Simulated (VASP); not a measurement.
A run of VASP 6.6.1:

Contents of INCAR:

```
SYSTEM = WSeS
PREC = Accurate
ENCUT = 400
EDIFF = 1E-6
ISMEAR = 0
SIGMA = 0.04
LREAL = .False.
LASPH = .True.
NELM = 120
ALGO = Normal
ISIF = 2
LWAVE = .False.
LCHARG = .False.
LDIPOL = .True.
IDIPOL = 3
DIPOL = 0.5 0.5 0.620
GGA = PS
IVDW = 12
NBANDS = 20
GGA_COMPAT = .False.
NELMDL = -8
```

Contents of KPOINTS:

```
Automatic mesh
0
Gamma
  12 12 1
  0 0 0
```

POSCAR

```
WSeS
1.0
    3.2276466876      0.0000000000      0.0000000000
   -1.6138233438      2.7952240259      0.0000000000
    0.0000000000      0.0000000000     24.5200000000
Se W S
1 1 1
Direct
    0.0000000000      0.0000000000      0.5536667071
    0.3333333333      0.6666666667      0.6224942924
    0.0000000000      0.0000000000      0.6846861962
```

Potentials or basis: VASP PAW PBE potentials, release 64 (Se, W_sv, S).

Launch:

```sh
$ cat potpaw_PBE.64/Se/POTCAR potpaw_PBE.64/W_sv/POTCAR potpaw_PBE.64/S/POTCAR > POTCAR
$ mpirun -np 1 vasp_std > vasp.out
```

Hardware: 1 thread of Intel(R) Xeon(R) Platinum 8259CL CPU @ 2.50GHz (Skylake/Cascade Lake) (shared host).

Problem. How long does it take, and how much memory?

Solution. Run time: 2.5 min on 1 thread of Intel(R) Xeon(R) Platinum 8259CL CPU @ 2.50GHz (Skylake/Cascade Lake) (shared host), peak memory 0.31 GiB. Counts: scf iterations 27, k points 19.
